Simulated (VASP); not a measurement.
# AlN (a cell with a defect) in VASP: notebook

The runs below take AlN (a cell with a defect) through single point, relaxation of the atoms, with PBEsol, HSE06.

All numbers are computed with VASP 6.6.1; they aren't measurements. Logs are shortened: lines on timing, memory, paths and dates and some standing lists are left out, and cuts for length are marked.

### 1 The cell of the first run

The cell holds a defect, 94 atoms: a = 9.341 Å, b = 10.787 Å, c = 9.967 Å, α = 90.00°, β = 90.00°, γ = 90.00°.

### 2 Single point, PBEsol, collinear spin

File INCAR:

```
SYSTEM = AlN
PREC = Accurate
ENCUT = 520
EDIFF = 1E-6
ISMEAR = -1
SIGMA = 0.05
LREAL = Auto
LASPH = .TRUE.
NELM = 200
ALGO = Normal
ISIF = 2
LWAVE = .FALSE.
LCHARG = .FALSE.
ISPIN = 2
MAGMOM = 0 0 0 0 0 0 0 0.333 0 0 0 0 0 0 0 0.333 0 0.333 0 0 0 0 0 0 0 0 0 0 0 0 0 0 0 0 0 0 0 0 0 0 0 0 0 0 0 0 0 0 0 0 0 0 0 0 0 0 0 0 0 0 0 0 0 0 0 0 0 0 0 0 0 0 0 0 0 0 0.333 0 0 0 0 0 0 0 0.333 0 0.333 0 0 0 0 0 0 0
LORBIT = 11
GGA = PS
NBANDS = 245
ISYM = -1
GGA_COMPAT = .FALSE.
KPAR = 1
```

File KPOINTS:

```
explicit points
1
Reciprocal
  0.25000000   0.25000000   0.25000000 1
```

File POSCAR:

```
AlN
1.0
    9.3414480000      0.0000000000      0.0000000000
    0.0000000000     10.7865750000      0.0000000000
    0.0000000000      0.0000000000      9.9670570000
Al N
47 47
Direct
    0.1671750000      0.0836770000      0.2493350000
    0.1654270000      0.0822350000      0.7481730000
    0.0001900000      0.3338340000      0.2493220000
    0.0001440000      0.3332380000      0.7480340000
    0.4999740000      0.0830790000      0.2484900000
    0.4999660000      0.0816340000      0.7488980000
    0.3348370000      0.3339250000      0.2523410000
    0.3225960000      0.3274990000      0.7492220000
    0.1671150000      0.5830700000      0.2482900000
    0.1658790000      0.5843720000      0.7493590000
    0.0000770000      0.8335020000      0.2485760000
    0.0000790000      0.8331220000      0.7488550000
    0.8327070000      0.0837170000      0.2492350000
    0.8345770000      0.0823460000      0.7482030000
    0.6654940000      0.3339450000      0.2520630000
    0.6775630000      0.3275480000      0.7493810000
    0.5001650000      0.5810630000      0.2539970000
    0.5001640000      0.5945890000      0.7485820000
    0.3335300000      0.8321650000      0.2492890000
    0.3327550000      0.8342560000      0.7483330000
    0.8331960000      0.5830990000      0.2483020000
    0.8343900000      0.5843260000      0.7493620000
    0.6666110000      0.8321740000      0.2492420000
    0.6674370000      0.8343270000      0.7483560000
    0.9998800000      0.1676340000      0.4967880000
    0.0000700000      0.1666430000      0.9993400000
    0.3338410000      0.1663720000      0.4966440000
    0.3337430000      0.1655880000      0.9991860000
    0.1689020000      0.4183490000      0.4971350000
    0.1661790000      0.4172790000      0.9991390000
    0.0002410000      0.6668520000      0.4975730000
    0.0001390000      0.6670100000      0.9994060000
    0.6657400000      0.1662690000      0.4968050000
    0.6663200000      0.1655730000      0.9991400000
    0.5001070000      0.4165470000      0.9988200000
    0.3342950000      0.6653120000      0.4965780000
    0.3327360000      0.6665310000      0.9993060000
    0.1659780000      0.9162480000      0.4978290000
    0.1668660000      0.9165970000      0.9991060000
    0.8318180000      0.4182460000      0.4971420000
    0.8341670000      0.4172940000      0.9991600000
    0.6662480000      0.6652360000      0.4967250000
    0.6675690000      0.6665240000      0.9992790000
    0.4999980000      0.9148960000      0.4971100000
    0.5000870000      0.9159400000      0.9993840000
    0.8342200000      0.9162440000      0.4979250000
    0.8333400000      0.9165990000      0.9991050000
    0.9999990000      0.1668010000      0.1898600000
    0.9999910000      0.1672910000      0.6889830000
    0.3337480000      0.1665560000      0.1883720000
    0.3342050000      0.1654330000      0.6892050000
    0.1669950000      0.4166870000      0.1880720000
    0.1668470000      0.4183080000      0.6894750000
    0.0001560000      0.6668240000      0.1894360000
    0.0000950000      0.6668390000      0.6893200000
    0.6662190000      0.1665690000      0.1882900000
    0.6657170000      0.1655670000      0.6892580000
    0.5001560000      0.4162490000      0.1876080000
    0.3337670000      0.6658040000      0.1884480000
    0.3320010000      0.6664360000      0.6892730000
    0.1670430000      0.9166490000      0.1894060000
    0.1662790000      0.9163220000      0.6894880000
    0.8333440000      0.4167260000      0.1881090000
    0.8333420000      0.4181580000      0.6894690000
    0.6665860000      0.6658380000      0.1884260000
    0.6683250000      0.6665400000      0.6893170000
    0.5000770000      0.9159470000      0.1897370000
    0.5000890000      0.9157040000      0.6891060000
    0.8331250000      0.9166680000      0.1894040000
    0.8338540000      0.9165060000      0.6895030000
    0.1652870000      0.0816520000      0.4401060000
    0.1666550000      0.0834520000      0.9388330000
    0.0003810000      0.3346950000      0.4402100000
    0.0001280000      0.3332300000      0.9383570000
    0.4998190000      0.0815190000      0.4394310000
    0.5000080000      0.0825480000      0.9390090000
    0.3185250000      0.3258210000      0.4368110000
    0.3339720000      0.3333350000      0.9366860000
    0.1659870000      0.5843190000      0.4391280000
    0.1664780000      0.5834590000      0.9391980000
    0.0000680000      0.8328530000      0.4394080000
    0.0000770000      0.8334490000      0.9394890000
    0.8339660000      0.0819070000      0.4399940000
    0.8334190000      0.0834750000      0.9388350000
    0.6823730000      0.3255290000      0.4365980000
    0.6662950000      0.3333760000      0.9368150000
    0.5003500000      0.5958000000      0.4380880000
    0.5001440000      0.5824870000      0.9362750000
    0.3316610000      0.8338960000      0.4400010000
    0.3334820000      0.8329420000      0.9389760000
    0.8344610000      0.5842630000      0.4391870000
    0.8338100000      0.5834250000      0.9391900000
    0.6684500000      0.8339540000      0.4399810000
    0.6667120000      0.8329510000      0.9389790000
```

Potentials or basis: VASP PAW PBE potentials, release 64 (Al, N).

Command:

```sh
cat potpaw_PBE.64/Al/POTCAR potpaw_PBE.64/N/POTCAR > POTCAR
mpirun -np 4 vasp_std > vasp.out
```

OUTCAR:

```text
SYSTEM = AlN
   PREC = Accurate
   ENCUT = 520
   EDIFF = 1E-6
   ISMEAR = -1
   LREAL = Auto
   LASPH = .TRUE.
   NELM = 200
   ISIF = 2
   ISPIN = 2
   LORBIT = 11
   GGA = PS
   ISYM = -1

 ion  position               nearest neighbor table
   1  0.167  0.084  0.249-  50 1.89  48 1.90  61 1.90  71 1.90  27 3.05  25 3.06  38 3.07  28 3.07
                            26 3.07  39 3.08   5 3.11   3 3.12  11 3.12   7 3.12  13 3.12  19 3.13
   2  0.165  0.082  0.748-  62 1.88  49 1.89  72 1.90  51 1.91   8 3.03  38 3.07  39 3.07  26 3.08
                            25 3.09  28 3.09  14 3.09  27 3.10  20 3.10  12 3.10   4 3.12   6 3.13
   3  0.000  0.334  0.249-  48 1.90  52 1.90  63 1.90  73 1.90  25 3.05  40 3.07  29 3.07  30 3.07
                            41 3.07  26 3.08   9 3.11  21 3.11   1 3.12  13 3.12   7 3.13  15 3.13
   4  0.000  0.333  0.748-  49 1.88  74 1.90  64 1.90  53 1.90   8 3.01  16 3.01  25 3.08  41 3.08
                            30 3.08  26 3.08  40 3.09  29 3.10   2 3.12  14 3.12  22 3.12  10 3.12
   5  0.500  0.083  0.248-  50 1.89  56 1.89  67 1.90  75 1.90  33 3.05  27 3.06  28 3.06  34 3.06
                            45 3.07  44 3.07  13 3.11   1 3.11   7 3.11  15 3.12  19 3.12  23 3.12
   6  0.500  0.082  0.749-  68 1.89  51 1.89  57 1.89  76 1.89  45 3.07  28 3.07  34 3.07  44 3.09
                            33 3.09  20 3.09  24 3.09  27 3.09   2 3.13  14 3.13   8 3.13  16 3.13
   7  0.335  0.334  0.252-  77 1.85  58 1.89  52 1.91  50 1.91  29 3.03  27 3.03  17 3.08  15 3.09
                            35 3.09  30 3.11  28 3.11   9 3.11   5 3.11   1 3.12   3 3.13
   8  0.323  0.327  0.749-  51 1.85  53 1.85  78 1.87   4 3.01   2 3.03  28 3.04  30 3.05  29 3.06
                            27 3.06   6 3.13  10 3.13  35 3.14  16 3.32  18 3.32
   9  0.167  0.583  0.248-  59 1.89  52 1.89  54 1.90  79 1.90  29 3.05  36 3.06  37 3.06  30 3.06
[... 110 lines left out ...]
  81  0.000  0.833  0.439-  31 1.88  46 1.88  38 1.88  11 1.90
  82  0.000  0.833  0.939-  32 1.89  47 1.89  39 1.89  12 1.90
  83  0.834  0.082  0.440-  46 1.88  25 1.89  13 1.90  33 1.90
  84  0.833  0.083  0.939-  34 1.89  26 1.90  47 1.90  14 1.90
  85  0.682  0.326  0.437-  40 1.82  33 1.83  15 1.85
  86  0.666  0.333  0.937-  16 1.87  35 1.90  34 1.91  41 1.91
  87  0.500  0.596  0.438-  42 1.82  36 1.82  17 1.84
  88  0.500  0.582  0.936-  18 1.88  35 1.90  37 1.91  43 1.91
  89  0.332  0.834  0.440-  38 1.88  44 1.89  19 1.90  36 1.90
  90  0.333  0.833  0.939-  37 1.89  45 1.89  39 1.90  20 1.90
  91  0.834  0.584  0.439-  31 1.88  40 1.88  42 1.89  21 1.90
  92  0.834  0.583  0.939-  41 1.89  43 1.89  22 1.89  32 1.89
  93  0.668  0.834  0.440-  46 1.88  44 1.89  23 1.90  42 1.91
  94  0.667  0.833  0.939-  43 1.89  45 1.89  47 1.90  24 1.90

IMPORTANT INFORMATION: All symmetrisations will be switched off!
NOSYMM: (Re-)initialisation of all symmetry stuff for point group C_1.

----------------------------------------------------------------------------------------

                                     Primitive cell

  volume of cell :    1004.3029

  direct lattice vectors                    reciprocal lattice vectors
     9.341448000  0.000000000  0.000000000     0.107049785  0.000000000  0.000000000
     0.000000000 10.786575000  0.000000000     0.000000000  0.092707834  0.000000000
     0.000000000  0.000000000  9.967057000     0.000000000  0.000000000  0.100330519

  length of vectors
     9.341448000 10.786575000  9.967057000     0.107049785  0.092707834  0.100330519

  position of ions in fractional coordinates (direct lattice)
     0.167175000  0.083677000  0.249335000
     0.165427000  0.082235000  0.748173000
     0.000190000  0.333834000  0.249322000
     0.000144000  0.333238000  0.748034000
     0.499974000  0.083079000  0.248490000
     0.499966000  0.081634000  0.748898000
[... 86 lines left out ...]
     0.668450000  0.833954000  0.439981000
     0.666712000  0.832951000  0.938979000

  ion indices of the primitive-cell ions
   primitive index   ion index
                 1           1
                 2           2
                 3           3
                 4           4
                 5           5
                 6           6
[... 149 lines left out ...]
 spin polarized calculation
  energy-cutoff  :      520.00
  volume of cell :     1004.30
 maximum number of plane-waves:     27045
 NGX is ok and might be reduce to    70

 number of electron     376.0000000 magnetization       1.1015342

 Free energy of the ion-electron system (eV)
  ---------------------------------------------------
  ext. energy  EPLUGINS =         0.00000000
  ---------------------------------------------------
  free energy    TOTEN  =      -727.74940937 eV

  energy without entropy =     -727.67081735  energy(sigma->0) =     -727.71011336

 E-fermi :   6.6746     XC(G=0): -10.9813

 val. band max:        6.6612319139   @ k =   0.2500   0.2500   0.2500
 cond. band min:       6.6799663675   @ k =   0.2500   0.2500   0.2500
 fundamental gap:      0.0187344536
 Fermi energy:         6.6745720955

 spin component 1

 k-point     1 :       0.2500    0.2500    0.2500
  band No.  band energies     occupation
      1      -9.2113      1.00000
      2      -8.8543      1.00000
      3      -8.7462      1.00000
      4      -8.6718      1.00000
      5      -8.4153      1.00000
      6      -8.3536      1.00000
[... 192 lines left out ...]
    199      11.3606      0.00000
    200      11.4214      0.00000
 Fermi energy:         6.6745720955

 spin component 2

 k-point     1 :       0.2500    0.2500    0.2500
  band No.  band energies     occupation
      1      -9.2012      1.00000
      2      -8.8425      1.00000
      3      -8.7355      1.00000
      4      -8.6627      1.00000
      5      -8.4020      1.00000
      6      -8.3450      1.00000
[... 192 lines left out ...]
    199      11.3758      0.00000
    200      11.4368      0.00000
 [bands above 200 left out]

------------------------ aborting loop because EDIFF is reached ----------------------------------------

  FORCE on cell =-STRESS in cart. coord.  units (eV):
  Direction    XX          YY          ZZ          XY          YZ          ZX
  --------------------------------------------------------------------------------------
  -------------------------------------------------------------------------------------
  Total        2.9637613      3.8553893      2.0291750      0.2202998      0.1219169     -0.1303553
  in kB        4.7281266      6.1505522      3.2371691      0.3514472      0.1944956     -0.2079574
  external PRESSURE =       4.7052826 kB  Pullay stress =       0.0000000 kB

 VOLUME and BASIS-vectors are now :
 -----------------------------------------------------------------------------
  energy-cutoff  :      520.00
  volume of cell :     1004.30
      direct lattice vectors                 reciprocal lattice vectors
     9.341448000  0.000000000  0.000000000     0.107049785  0.000000000  0.000000000
     0.000000000 10.786575000  0.000000000     0.000000000  0.092707834  0.000000000
     0.000000000  0.000000000  9.967057000     0.000000000  0.000000000  0.100330519

 POSITION                                       TOTAL-FORCE (eV/Angst)
 -----------------------------------------------------------------------------------
      1.56166      0.90259      2.48514         0.007122      0.023769      0.014816
      1.54533      0.88703      7.45708         0.002673      0.019748     -0.005580
      0.00177      3.60093      2.48501        -0.004557     -0.003235      0.050045
      0.00135      3.59450      7.45570        -0.001233     -0.001061     -0.007745
      4.67048      0.89614      2.47671         0.005573      0.029180      0.018936
      4.67041      0.88055      7.46431         0.001523      0.013322     -0.007053
[... 86 lines left out ...]
      6.24429      8.99551      4.38532        -0.023088     -0.037722      0.002453
      6.22806      8.98469      9.35886        -0.005041     -0.009568     -0.005566
 -----------------------------------------------------------------------------------
    total drift:                               -0.001014     -0.002955      0.011514

  FREE ENERGIE OF THE ION-ELECTRON SYSTEM (eV)
  ---------------------------------------------------
  free  energy   TOTEN  =      -727.7494093656 eV

  energy  without entropy=     -727.6708173516  energy(sigma->0) =     -727.71011336

 total charge

# of ion       s       p       d       tot
------------------------------------------
    1        0.368   0.439   0.000   0.807
    2        0.369   0.440   0.000   0.809
    3        0.368   0.438   0.000   0.806
    4        0.368   0.441   0.000   0.809
    5        0.369   0.441   0.000   0.809
    6        0.369   0.444   0.000   0.812
[... 86 lines left out ...]
   93        1.219   2.626   0.000   3.845
   94        1.217   2.624   0.000   3.842
--------------------------------------------------
tot         74.729 143.867   0.000 218.595

 magnetization (x)

# of ion       s       p       d       tot
------------------------------------------
    1       -0.000  -0.000   0.000  -0.000
    2        0.000   0.001   0.000   0.001
    3        0.000   0.000   0.000   0.000
    4        0.001   0.001   0.000   0.002
    5        0.000   0.000   0.000   0.000
    6        0.000   0.000   0.000   0.000
[... 86 lines left out ...]
   93        0.001   0.011   0.000   0.012
   94        0.000   0.001   0.000   0.001
--------------------------------------------------
tot          0.047   0.382   0.000   0.429
```

Wall time 6.2 min (4 MPI ranks of Intel Xeon 6975P-C (Granite Rapids), shared host); peak memory 0.52 GiB.

What came out:

- Free energy: -727.7494 eV
- Pressure: 0.5 GPa
- Largest force: 0.141 eV/Å
- Net moment: 1.10 μB per cell
- Site moments: Al -0.00, +0.00, +0.03 (each value once); N +0.00, +0.01, -0.01, +0.03, -0.03, +0.16 (each value once) μB
- Valence electrons inside the program's atomic spheres: Al 0.81, 0.80, 0.82, 0.83 (each value once); N 3.84, 3.85, 3.83, 3.78, 3.79 (each value once)

Forces on the atoms (eV/Å):
```
Al   0.007  0.024  0.015
Al   0.003  0.020 -0.006
Al  -0.005 -0.003  0.050
Al  -0.001 -0.001 -0.008
Al   0.006  0.029  0.019
Al   0.002  0.013 -0.007
Al  -0.016 -0.008  0.114
Al  -0.079 -0.052 -0.037
Al  -0.009 -0.020  0.007
Al  -0.019 -0.017 -0.004
Al  -0.001  0.006  0.004
Al  -0.005  0.004  0.002
Al  -0.009  0.029  0.021
Al  -0.004  0.019 -0.006
Al   0.016 -0.015  0.139
Al   0.080 -0.055 -0.038
Al   0.003 -0.049 -0.086
Al  -0.002  0.077  0.052
Al  -0.008  0.019 -0.014
Al  -0.002  0.023  0.007
Al   0.006 -0.025  0.007
Al   0.018 -0.015 -0.003
Al   0.011  0.022 -0.008
Al   0.002  0.024  0.006
Al  -0.014  0.039 -0.015
Al   0.000 -0.003  0.007
Al  -0.006  0.100 -0.045
Al   0.000 -0.024  0.010
Al   0.036 -0.102 -0.061
Al  -0.010 -0.001  0.010
Al  -0.005 -0.008 -0.004
Al   0.001  0.002  0.005
Al   0.004  0.126 -0.057
Al   0.003 -0.023  0.017
Al  -0.002 -0.008  0.035
Al  -0.103  0.007  0.017
Al  -0.021  0.002  0.001
Al  -0.022  0.015  0.000
Al   0.000  0.006  0.002
Al  -0.056 -0.110 -0.063
Al   0.009  0.000  0.018
Al   0.101  0.021  0.011
Al   0.024  0.003  0.003
Al   0.005  0.042  0.000
Al   0.001  0.008  0.005
Al   0.011  0.027 -0.011
Al  -0.001  0.008  0.002
N    0.001 -0.008 -0.014
N    0.002 -0.007  0.011
N    0.000 -0.008 -0.030
N    0.012 -0.016  0.022
N    0.006  0.018 -0.030
N    0.008  0.029  0.024
N    0.000  0.002 -0.005
N    0.002  0.004  0.004
N   -0.007 -0.022 -0.042
N   -0.018 -0.017  0.028
N   -0.002  0.037 -0.025
N    0.019  0.002  0.015
N    0.015 -0.028 -0.024
N    0.004 -0.009  0.000
N    0.009 -0.015 -0.003
N    0.008  0.026 -0.045
N   -0.008  0.031  0.026
N   -0.021 -0.001  0.012
N   -0.015 -0.031 -0.021
N   -0.002 -0.019 -0.003
N   -0.001 -0.023  0.002
N   -0.004 -0.011 -0.001
N   -0.004 -0.017  0.003
N    0.014 -0.051  0.006
N    0.002 -0.004 -0.003
N    0.000  0.052  0.030
N    0.002  0.000 -0.005
N   -0.002 -0.048  0.007
N    0.000  0.001 -0.009
N    0.007  0.006  0.023
N    0.033  0.022 -0.017
N    0.016  0.031  0.010
N    0.014  0.007 -0.007
N    0.001 -0.007  0.001
N    0.002 -0.005 -0.003
N    0.030 -0.073  0.010
N   -0.002 -0.004 -0.003
N   -0.006  0.001  0.017
N   -0.025  0.016 -0.026
N   -0.013  0.034 -0.014
N   -0.002 -0.023 -0.022
N    0.025 -0.035 -0.002
N    0.003 -0.010 -0.004
N   -0.011  0.034  0.009
N   -0.015  0.008 -0.009
N   -0.023 -0.038  0.002
N   -0.005 -0.010 -0.006
```

Levels at points of the mesh, in eV from the Fermi level:
Spin up:
| k point | band 187 | band 188 | band 189 | band 190 | band 191 | band 192 |
| --- | --- | --- | --- | --- | --- | --- |
| (0.25, 0.25, 0.25) | -0.36 | -0.21 | -0.01 | 3.14 | 3.17 | 4.01 |
Spin down:
```tsv
k point	band 184	band 185	band 186	band 187	band 188	band 189	band 190	band 191
(0.25, 0.25, 0.25)	-1.14	-1.10	-0.87	-0.19	0.01	0.66	3.58	3.63
```

Caveat: the PAW data sets were made with another functional, which shifts forces and pressure a little.

(Continued in part 2 of 4.)
